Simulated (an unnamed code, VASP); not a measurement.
# MgZn3O4 in VASP and in the unnamed code

```
CELL_PARAMETERS angstrom
4.31330 0.00000 0.00000
0.00000 4.31330 0.00000
0.00000 0.00000 4.31330
ATOMIC_POSITIONS crystal
Mg 0.00000 0.00000 0.00000
Zn 0.50000 0.00000 0.50000
Zn 0.50000 0.50000 0.00000
Zn 0.00000 0.50000 0.50000
O 0.00000 0.50000 0.00000
O 0.50000 0.50000 0.50000
O 0.00000 0.00000 0.50000
O 0.50000 0.00000 0.00000
```

Alike in both runs: functional PBE; k mesh 6 × 6 × 6; occupations gaussian, width 0.02 eV; no spin polarisation.

The unnamed code relaxed the structure, and its values are those at the end. VASP's run is a single point on that final structure, the one shown.

|  | VASP | unnamed code |
| --- | --- | --- |
| version | VASP 6.6.1 | unnamed code |
| potentials or method | VASP PAW PBE potentials, release 64 (Mg, Zn, O), cutoff 520 eV | scalar-relativistic, plane waves, PAW |
| valence electrons in the cell | 62 | 70 |

The unnamed code gave:

| Property | Result |
| --- | --- |
| gap on the k mesh at the Fermi level (eV) | 1.04 |
| least direct gap on the mesh (eV) | 2.27 |
| pressure (GPa) | 0.0 |

Q: What did VASP give for the same quantities?

A: gap on the k mesh at the Fermi level (eV): 1.01; least direct gap on the mesh (eV): 2.24; pressure (GPa): 0.5.

VASP's potentials hold 62 valence electrons a cell and the unnamed code's 70, so a difference there can come from the potentials and not from the codes.

Run times:

- unnamed code: 5 s of wall time on 1 thread of an Intel Xeon 6975P-C (Granite Rapids), started by `dft run input.yaml --threads 1 --pin off --max-ram 2560MiB --backend cpu --events-out ev --progress --plain --runs-dir out`.

Each run was timed once on a shared host, so it is rough. The unnamed code's time covers its whole relaxation, of 2 steps. The unnamed code was a development build.
